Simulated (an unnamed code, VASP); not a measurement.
# AlCu3: VASP beside the unnamed code

Contents of INCAR:

```
SYSTEM = AlCu3
  PREC = Accurate
  ENCUT = 520
  EDIFF = 1E-6
  ISMEAR = 0
  SIGMA = 0.15
  LREAL = .False.
  LASPH = .True.
  NELM = 80
  ALGO = Fast
  ISIF = 2
  LWAVE = .False.
  LCHARG = .False.
  GGA = CA
  NBANDS = 26
```

The input KPOINTS:

```
regular mesh
0
Gamma
  14 14 14
  0 0 0
```

POSCAR

```
AlCu3
1.0
   -0.2319601674      2.8121365178      2.8121365178
    2.8121365178     -0.2319601674      2.8121365178
    2.8121365178      2.8121365178     -0.2319601674
Al Cu
1 3
Direct
    0.0000000000      0.0000000000      0.0000000000
    0.5000000000      0.5000000000      0.5000000000
    0.2500000000      0.2500000000      0.2500000000
    0.7500000000      0.7500000000      0.7500000000
```

Input for the unnamed code:

```yaml
crystal:
  lattice:
    - [-0.2319601674, 2.8121365178, 2.8121365178]
    - [2.8121365178, -0.2319601674, 2.8121365178]
    - [2.8121365178, 2.8121365178, -0.2319601674]
  atoms:
    - { symbol: Al, position: [0.0, 0.0, 0.0] }
    - { symbol: Cu, position: [0.5, 0.5, 0.5] }
    - { symbol: Cu, position: [0.25, 0.25, 0.25] }
    - { symbol: Cu, position: [0.75, 0.75, 0.75] }
basis:
  ecutwfc: 520.0
kpoints:
  mp_grid: { grid: [14, 14, 14] }
hamiltonian:
  xc: lda
  pseudopotentials: { kind: paw, paw: { folder: soft_1 } }
scf:
  occupations: { method: gaussian, width: 0.15 }
output:
  forces: true
  stress: true
  eigenvalues: true
  write_density: true
  write_potential: true
  elf: true
  volumetric_format: npy
```

Alike in both runs: task single point; functional LDA; k mesh 14 × 14 × 14; occupations gaussian, width 0.15 eV; no spin polarisation.

|  | VASP | unnamed code |
| --- | --- | --- |
| version | VASP 6.6.1 | unnamed code |
| potentials or method | VASP PAW LDA potentials, release 64 (Al, Cu) | scalar-relativistic, plane waves, PAW |
| plane-wave cutoff (eV) | 520 | 520 |
| valence electrons in the cell | 36 | 60 |

VASP gave:

```
gap on the k mesh at the Fermi level (eV)                     : none
pressure (GPa)                                                : -6.9
traceless stress, the component that is largest in VASP (GPa) : 10.04
rms of the force components (eV/Å)                            : 0.004
```

**Question.** Which values does the unnamed code return?

**Answer.** gap on the k mesh at the Fermi level (eV): none; pressure (GPa): -7.7; traceless stress, the component that is largest in VASP (GPa): 9.99; rms of the force components (eV/Å): 0.007.

The unnamed code warns that its potentials were made for another functional, while VASP's fit it. LDA's correlation is that of Perdew and Zunger in VASP and of Perdew and Wang (1992) in the unnamed code. Atom by atom the forces differ by 0.002 eV/Å (rms over components). A gap of «none» marks a metal or a gap that the smearing closes. VASP's potentials hold 36 valence electrons a cell and the unnamed code's 60, so a difference there can come from the potentials and not from the codes.

Run times:

- unnamed code: 68 s of wall time on 2 threads of an Arm Neoverse N1, started by `dft run input.yaml --threads 2 --pin off --max-ram 4096MiB --backend cpu --events-out ev --progress --plain --runs-dir out`.

Each time is that of a single run on a shared host, so it is rough. A run may also have computed things that aren't shown. The unnamed code was a development build. These times show the scale of the cost.
